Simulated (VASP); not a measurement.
# InGa2As3 (Cmc2_1) in VASP: relaxation of cell and atoms with PBE

Aim: the relaxation of cell and atoms of InGa2As3 with PBE.

Program: VASP 6.6.1. These are calculated values, not measurements. Logs are shortened: lines on timing, memory, paths and dates and some standing lists are left out, and cuts for length are marked.

### Step 1. The cell of the first run

Symmetry: Cmc2_1, No. 36, orthorhombic system. Conventional cell: a = 12.448 Å, b = 7.188 Å, c = 6.820 Å, α = 90.00°, β = 90.00°, γ = 90.00°. In (site symmetry m) has 4 As at 2.67 Å within 3.5 Å. Ga (site symmetry 1) has 4 As at 2.48 to 2.50 Å within 3.3 Å. Within 3.3 Å of As (site symmetry 1) lie 3 Ga at 2.49 to 2.50 Å and 1 In at 2.67 Å. As (site symmetry m) has 2 Ga at 2.48 Å and 2 In at 2.67 Å within 3.3 Å.

### Step 2. Relaxation of cell and atoms, PBE

Input file INCAR:

```
SYSTEM = InGa2As3
PREC = Accurate ; ENCUT = 500
EDIFF = 1E-7 ; ISMEAR = 0
SIGMA = 0.1 ; LREAL = .FALSE.
LASPH = .TRUE. ; NELM = 120
ALGO = Normal ; ISIF = 3
LWAVE = .FALSE. ; LCHARG = .FALSE.
GGA = PE ; IBRION = 2
NSW = 80 ; EDIFFG = -0.01
GGA_COMPAT = .FALSE. ; NELMIN = 4
KPAR = 4
```

Input file KPOINTS:

```
regular mesh
0
G
  6 6 6
  0 0 0
```

Input file POSCAR:

```
InGa2As3
1.0
    6.2239872442     -3.5939818356      0.0000000000
    6.2239872442      3.5939818356      0.0000000000
    0.0000000000      0.0000000000      6.8196428918
In Ga As
2 4 6
Direct
    0.3286512941      0.6713487059      0.9944080013
    0.6713487059      0.3286512941      0.4944080013
    0.0058546135      0.3327716203      0.9936805151
    0.6672283797      0.9941453865      0.9936805151
    0.9941453865      0.6672283797      0.4936805151
    0.3327716203      0.0058546135      0.4936805151
    0.0174248788      0.3341376669      0.3605418770
    0.6658623331      0.9825751212      0.3605418770
    0.9825751212      0.6658623331      0.8605418770
    0.3341376669      0.0174248788      0.8605418770
    0.3149128818      0.6850871182      0.3851482145
    0.6850871182      0.3149128818      0.8851482145
```

Potentials or basis: VASP PAW PBE potentials, release 64 (In_d, Ga_d, As).

Run with:

```
cat potpaw_PBE.64/In_d/POTCAR potpaw_PBE.64/Ga_d/POTCAR potpaw_PBE.64/As/POTCAR > POTCAR
mpirun -np 4 vasp_std > vasp.out
```

OUTCAR:

```text
SYSTEM = InGa2As3
   PREC = Accurate
   ENCUT = 500
   EDIFF = 1E-7
   ISMEAR = 0
   LREAL = .FALSE.
   LASPH = .TRUE.
   NELM = 120
   ISIF = 3
   GGA = PE
   IBRION = 2
   NSW = 80
   EDIFFG = -0.01
   NELMIN = 4

 ion  position               nearest neighbor table
   1  0.329  0.671  0.994-  11 2.67  12 2.67   9 2.67  10 2.67
   2  0.671  0.329  0.494-  12 2.67  11 2.67   7 2.67   8 2.67
   3  0.006  0.333  0.994-  12 2.48  10 2.49   9 2.49   7 2.50
   4  0.667  0.994  0.994-  12 2.48   9 2.49  10 2.49   8 2.50
   5  0.994  0.667  0.494-  11 2.48   8 2.49   7 2.49   9 2.50
   6  0.333  0.006  0.494-  11 2.48   7 2.49   8 2.49  10 2.50
   7  0.017  0.334  0.361-   6 2.49   5 2.49   3 2.50   2 2.67
   8  0.666  0.983  0.361-   5 2.49   6 2.49   4 2.50   2 2.67
   9  0.983  0.666  0.861-   4 2.49   3 2.49   5 2.50   1 2.67
  10  0.334  0.017  0.861-   3 2.49   4 2.49   6 2.50   1 2.67
  11  0.315  0.685  0.385-   5 2.48   6 2.48   1 2.67   2 2.67
  12  0.685  0.315  0.885-   3 2.48   4 2.48   2 2.67   1 2.67

  LATTYP: Found a base centered orthorhombic cell.
 ALAT       =     7.1879636712
 B/A-ratio  =     1.7317803842
 C/A-ratio  =     0.9487586754

  Lattice vectors:

 A1 = (  -6.2239872442,  -3.5939818356,   0.0000000000)
 A2 = (   6.2239872442,  -3.5939818356,   0.0000000000)
 A3 = (   0.0000000000,   0.0000000000,   6.8196428918)

Analysis of symmetry for initial positions (statically):
=====================================================================
 Subroutine PRICEL returns:
 Original cell was already a primitive cell.

 Routine SETGRP: Setting up the symmetry group for a
 base centered orthorhombic supercell.

 Subroutine GETGRP returns: Found  4 space group operations
 (whereof  2 operations were pure point group operations)
 out of a pool of  8 trial point group operations.

The static configuration has the point symmetry C_1h.
 The point group associated with its full space group is C_2v.

Analysis of symmetry for dynamics (positions and initial velocities):
=====================================================================
 Subroutine PRICEL returns:
 Original cell was already a primitive cell.

 Routine SETGRP: Setting up the symmetry group for a
 base centered orthorhombic supercell.

 Subroutine GETGRP returns: Found  4 space group operations
 (whereof  2 operations were pure point group operations)
 out of a pool of  8 trial point group operations.

The dynamic configuration has the point symmetry C_1h.
 The point group associated with its full space group is C_2v.

 Subroutine INISYM returns: Found  4 space group operations
 (whereof  2 operations are pure point group operations),
 and found     1 'primitive' translations

----------------------------------------------------------------------------------------

                                     Primitive cell

  volume of cell :     305.0958

  direct lattice vectors                    reciprocal lattice vectors
     6.223987244 -3.593981836  0.000000000     0.080334355 -0.139121460  0.000000000
     6.223987244  3.593981836  0.000000000     0.080334355  0.139121460  0.000000000
     0.000000000  0.000000000  6.819642892     0.000000000  0.000000000  0.146635244

  length of vectors
     7.187122001  7.187122001  6.819642892     0.160649896  0.160649896  0.146635244

  position of ions in fractional coordinates (direct lattice)
     0.328651294  0.671348706  0.994408001
     0.671348706  0.328651294  0.494408001
     0.005854613  0.332771620  0.993680515
     0.667228380  0.994145387  0.993680515
     0.994145387  0.667228380  0.493680515
     0.332771620  0.005854613  0.493680515
     0.017424879  0.334137667  0.360541877
     0.665862333  0.982575121  0.360541877
     0.982575121  0.665862333  0.860541877
     0.334137667  0.017424879  0.860541877
     0.314912882  0.685087118  0.385148214
     0.685087118  0.314912882  0.885148214

  ion indices of the primitive-cell ions
   primitive index   ion index
                 1           1
                 2           2
                 3           3
                 4           4
                 5           5
                 6           6
                 7           7
                 8           8
                 9           9
                10          10
                11          11
                12          12

----------------------------------------------------------------------------------------

 KPOINTS: regular mesh

Automatic generation of k-mesh.
 Grid dimensions read from file:
 generate k-points for:    6    6    6

 Generating k-lattice:

  Cartesian coordinates                     Fractional coordinates (reciprocal lattice)
     0.013389059 -0.023186910  0.000000000     0.166666667  0.000000000  0.000000000
     0.013389059  0.023186910  0.000000000     0.000000000  0.166666667  0.000000000
     0.000000000  0.000000000  0.024439207     0.000000000  0.000000000  0.166666667

  Length of vectors
     0.026774983  0.026774983  0.024439207

  Shift w.r.t. Gamma in fractional coordinates (k-lattice)
     0.000000000  0.000000000  0.000000000

 Subroutine IBZKPT returns following result:
 ===========================================

 Found     52 irreducible k-points:

 Following reciprocal coordinates:
            Coordinates               Weight
  0.000000  0.000000  0.000000      1.000000
  0.166667  0.000000  0.000000      4.000000
  0.333333  0.000000  0.000000      4.000000
  0.500000  0.000000  0.000000      2.000000
  0.166667  0.166667  0.000000      2.000000
  0.333333  0.166667  0.000000      4.000000
[... 16 lines left out ...]
  0.333333  0.333333  0.166667      4.000000
  0.500000  0.333333  0.166667      8.000000
 [... further k-points ...]
   k-points           NKPTS =     52   k-points in BZ     NKDIM =     52   number of bands    NBANDS=     64
   number of dos      NEDOS =    301   number of ions     NIONS =     12
   total plane-waves  NPLWV = 145800
   dimension x,y,z NGX =    54 NGY =   54 NGZ =   50
   dimension x,y,z NGXF=   108 NGYF=  108 NGZF=  100
   ions per type =               2   4   6
   NGX,Y,Z   is equivalent  to a cutoff of  12.49, 12.49, 12.19 a.u.
   NGXF,Y,Z  is equivalent  to a cutoff of  24.98, 24.98, 24.38 a.u.
 SYSTEM =  InGa2As3
   PREC   = accura    normal or accurate (medium, high low for compatibility)
   ISTART =      0    job   : 0-new  1-cont  2-samecut
   ICHARG =      2    charge: 1-file 2-atom 10-const
   ISPIN  =      1    spin polarized calculation?
   LNONCOLLINEAR =      F non collinear calculations
   LSORBIT =      F    spin-orbit coupling
   LASPH  =      T    aspherical Exc in radial PAW
   ENCUT  =  500.0 eV  36.75 Ry    6.06 a.u.  13.10 13.10 12.43*2*pi/ulx,y,z
   NELM   =    120;   NELMIN=  4; NELMDL= -5     # of ELM steps
   EDIFF  = 0.1E-06   stopping-criterion for ELM
   LREAL  =      F    real-space projection
   EDIFFG = -.1E-01   stopping-criterion for IOM
   NSW    =     80    number of steps for IOM
   IBRION =      2    ionic relax: 0-MD 1-quasi-New 2-CG
   NFREE  =      1    steps in history (QN), initial steepest desc. (CG)
   ISIF   =      3    stress and relaxation
   ISYM   =      2    0-nonsym 1-usesym 2-fastsym
   POTIM  = 0.5000    time-step for ionic-motion
   TEBEG  =    0.0;   TEEND  =   0.0 temperature during run
   PSTRESS=    0.0 pullay stress
   NELECT =     108.0000    total number of electrons
   NUPDOWN=      -1.0000    fix difference up-down
   EMIN   =  10.00;   EMAX   =-10.00  energy-range for DOS
   EFERMI =   0.00;   METHOD = LEGACY
   ISMEAR =     0;   SIGMA  =   0.10  broadening in eV -4-tet -1-fermi 0-gaus
   EFERMI_NEDOS =   21; number of points for ismear=-14 and -15
   IALGO  =     38    algorithm
   IMIX   =      4    mixing-type and parameters
     AMIX     =   0.40;   BMIX     =  1.00
     AMIX_MAG =   1.60;   BMIX_MAG =  1.00
  volume/ion in A,a.u.               =      25.42       171.57
  Fermi-wavevector in a.u.,A,eV,Ry     =   1.158077  2.188448 18.247342  1.341142
  Thomas-Fermi vector in A             =   2.294682
   LORBIT       =      0    0 simple, 1 ext, 2 COOP (PROOUT), +10 PAW based schemes
   GGA     = PE    functional components
   LHFCALC =     F    Hartree Fock is set to
   AEXX    =    0.0000 exact exchange contribution
   IVDW    =     0    specifies the selected vdW correction
   LEPSILON=     F    determine dielectric tensor
   LRPA    =     F    only Hartree local field effects (RPA)
 conjugate gradient relaxation of ions
 non-spin polarized calculation
 Gauss-broadening in eV      SIGMA  =   0.10
  energy-cutoff  :      500.00
  volume of cell :      305.10
 maximum number of plane-waves:      7769
 NGX is ok and might be reduce to    54

--------------------------------------- Ionic step        1  -------------------------------------------

 number of electron     108.0000006 magnetization

 Free energy of the ion-electron system (eV)
  ---------------------------------------------------
  ext. energy  EPLUGINS =         0.00000000
  ---------------------------------------------------
  free energy    TOTEN  =       -48.34784290 eV

  energy without entropy =      -48.34690681  energy(sigma->0) =      -48.34737486

------------------------ aborting loop because EDIFF is reached ----------------------------------------

  FORCE on cell =-STRESS in cart. coord.  units (eV):
  Direction    XX          YY          ZZ          XY          YZ          ZX
  --------------------------------------------------------------------------------------
  -------------------------------------------------------------------------------------
  Total        0.5341698      0.5675458      0.7221434      0.0000000      0.0000000      0.0000000
  in kB        2.8051346      2.9804051      3.7922577      0.0000000      0.0000000      0.0000000
  external PRESSURE =       3.1925991 kB  Pullay stress =       0.0000000 kB
[... 77 lines left out ...]
  energy  without entropy=      -48.3484835970  energy(sigma->0) =      -48.34895259

--------------------------------------- Ionic step        3  -------------------------------------------

 number of electron     108.0000012 magnetization

 Free energy of the ion-electron system (eV)
  ---------------------------------------------------
  ext. energy  EPLUGINS =         0.00000000
  ---------------------------------------------------
  free energy    TOTEN  =       -48.34957467 eV

  energy without entropy =      -48.34863600  energy(sigma->0) =      -48.34910533

 E-fermi :   3.7552     XC(G=0):  -9.1762

 val. band max:        3.7283228600   @ k =   0.0000   0.0000   0.0000
 cond. band min:       4.3135707108   @ k =   0.0000   0.0000   0.0000
 fundamental gap:      0.5852478508
 Fermi energy:         3.7551608688

 k-point     1 :       0.0000    0.0000    0.0000
  band No.  band energies     occupation
      1     -11.0989      2.00000
      2     -11.0985      2.00000
      3     -11.0973      2.00000
      4     -11.0877      2.00000
      5     -11.0646      2.00000
      6     -11.0332      2.00000
[... 1597 lines left out ...]
     63       7.6972      0.00000
     64       7.9407      0.00000

 [... further k-points ...]

------------------------ aborting loop because EDIFF is reached ----------------------------------------

  FORCE on cell =-STRESS in cart. coord.  units (eV):
  Direction    XX          YY          ZZ          XY          YZ          ZX
  --------------------------------------------------------------------------------------
  -------------------------------------------------------------------------------------
  Total       -0.0145236     -0.0047904      0.0277442      0.0000000      0.0000000      0.0000000
  in kB       -0.0758409     -0.0250151      0.1448776      0.0000000      0.0000000      0.0000000
  external PRESSURE =       0.0146739 kB  Pullay stress =       0.0000000 kB
[... 27 lines left out ...]
  FREE ENERGIE OF THE ION-ELECTRON SYSTEM (eV)
  ---------------------------------------------------
  free  energy   TOTEN  =       -48.3495746661 eV

  energy  without entropy=      -48.3486359978  energy(sigma->0) =      -48.34910533

 reached required accuracy - stopping structural energy minimisation
```

Wall time 18 min (4 MPI ranks of AMD EPYC 9755, shared host); peak memory 0.89 GiB.

What came out:

| Item | Value |
| --- | --- |
| Free energy | -48.3496 eV |
| Relaxed volume | 25.57 Å³/atom |
| Relaxed cell | a = 7.199 Å, b = 7.199 Å, c = 6.835 Å, α = 90.00°, β = 90.00°, γ = 60.01° |
| Space group after relaxing (to 0.1 Å) | Cmc2_1 (No. 36) |
| Energy gained by relaxing | 0.1 meV/atom |
| Ionic steps | 3 |
| Pressure after relaxing | 0.0 GPa |
| Largest force after relaxing | 0.009 eV/Å |
| Band gap on the k mesh | 0.01 eV |

Forces on the atoms (eV/Å):
```
In   0.000 -0.002  0.005
In   0.000  0.002  0.005
Ga  -0.003  0.001  0.001
Ga   0.003  0.001  0.001
Ga   0.003 -0.001  0.001
Ga  -0.003 -0.001  0.001
As  -0.006  0.002  0.000
As   0.006  0.002  0.000
As   0.006 -0.002  0.000
As  -0.006 -0.002  0.000
As   0.000 -0.006 -0.007
As   0.000  0.006 -0.007
```

The path:
| step | energy change (eV) | largest force (eV/Å) | pressure (GPa) | volume (Å³) |
| --- | --- | --- | --- | --- |
| 1 | 0.0000 | 0.0064 | 0.32 | 305.10 |
| 2 | -0.0016 | 0.0113 | -0.09 | 307.34 |
| 3 | -0.0017 | 0.0094 | 0.00 | 306.82 |

Final structure:
```
In Ga As
1.0
     6.23426   -3.60028    0.00000
     6.23426    3.60028    0.00000
     0.00000    0.00000    6.83486
In Ga As
2 4 6
Direct
  0.32866 0.67134 0.99441
  0.67134 0.32866 0.49440
  0.00583 0.33277 0.99368
  0.66723 0.99417 0.99368
  0.99417 0.66723 0.49368
  0.33277 0.00583 0.49368
  0.01739 0.33413 0.36055
  0.66587 0.98261 0.36055
  0.98261 0.66587 0.86055
  0.33413 0.01739 0.86055
  0.31493 0.68507 0.38514
  0.68507 0.31493 0.88514
```

Levels at points of the mesh, in eV from the valence-band top:
| k point | band 50 | band 51 | band 52 | band 53 | band 54 | band 55 | band 56 | band 57 | band 58 | band 59 |
| --- | --- | --- | --- | --- | --- | --- | --- | --- | --- | --- |
| (0.00, 0.00, 0.00) | -1.08 | -1.07 | -0.19 | -0.05 | 0.00 | 0.01 | 0.59 | 2.46 | 2.48 | 3.56 |
| (0.50, 0.00, 0.00) | -1.19 | -1.10 | -1.06 | -1.00 | -0.97 | 1.42 | 2.05 | 2.39 | 2.55 | 2.80 |
| (0.50, 0.50, 0.00) | -1.23 | -1.15 | -1.06 | -0.97 | -0.89 | 1.42 | 2.04 | 2.28 | 2.69 | 2.71 |
| (0.00, 0.00, 0.50) | -1.32 | -0.61 | -0.61 | -0.60 | -0.60 | 1.24 | 1.24 | 1.87 | 1.87 | 2.17 |
| (0.50, 0.00, 0.50) | -1.88 | -1.69 | -1.69 | -1.59 | -1.59 | 1.30 | 1.30 | 2.51 | 2.51 | 2.72 |
| (0.50, 0.50, 0.50) | -1.93 | -1.71 | -1.71 | -1.63 | -1.63 | 1.32 | 1.32 | 2.56 | 2.56 | 2.65 |

Caveat: the smearing spreads over this small gap; semilocal functionals underestimate gaps, and a narrow one can read as zero; spin-orbit coupling is left out, which moves the levels of the heavy elements.

The gap in the log of VASP goes by the Fermi energy; the results here count the filled bands.